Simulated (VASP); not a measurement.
Ag: single point with r2SCAN

Ag:

```xyz
1
Lattice="-1.6343 1.7568 1.6343 1.6343 -1.7568 1.6343 1.6343 1.7568 -1.6343" Properties=species:S:1:pos:R:3 pbc="T T T"
Ag    0.0000    0.0000    0.0000
```

This cell differs from its parent crystal: strain +0.0750 x Voigt [0, 1, 0, 0, 0, 0].

- Program: VASP 6.6.1
- Task: single point
- Functional: r2SCAN
- Potentials or basis: VASP PAW PBE potentials, release 64 (Ag)
- Cutoff: 520 eV
- k mesh: 26 × 26 × 26
- Occupations: gaussian, width 0.15 eV
- Spin: no spin polarisation
- Dipole correction: no
- Further INCAR settings: ALGO = Normal; EDIFF = 1e-06; NBANDS = 12

```
Pressure               : -6.0 GPa
Band gap on the k mesh : zero (an odd number of electrons rules out a gap without spin polarisation)
```

Stress tensor (GPa, compression positive):
```
-6.28  0.00  0.00
 0.00 -5.48  0.00
 0.00  0.00 -6.28
```

Levels at points of the mesh, in eV from the Fermi level:
```tsv
k point	band 2	band 3	band 4	band 5	band 6	band 7	band 8	band 9	band 10	band 11
(0.00, 0.00, 0.00)	-5.03	-5.03	-4.76	-3.98	-3.69	17.54	18.62	18.62	22.14	23.82
(0.50, 0.00, 0.00)	-5.51	-4.05	-3.66	-2.97	0.08	3.49	13.89	14.73	19.84	21.03
(0.00, 0.50, 0.00)	-5.83	-3.65	-3.60	-2.90	0.48	4.17	12.71	13.15	18.61	19.34
(0.50, 0.50, 0.50)	-6.17	-3.20	-3.11	-3.11	5.60	7.61	7.61	11.01	13.32	13.70
```

Run time: 10 min on 1 thread of Intel(R) Xeon(R) Platinum 8488C (Sapphire Rapids), on a shared host, peak memory 0.39 GiB.

Caveat: the cell differs from its parent crystal (strain +0.0750 x Voigt [0, 1, 0, 0, 0, 0]); the cell stands under tension; the PAW data sets were made with another functional, which shifts forces and pressure a little.
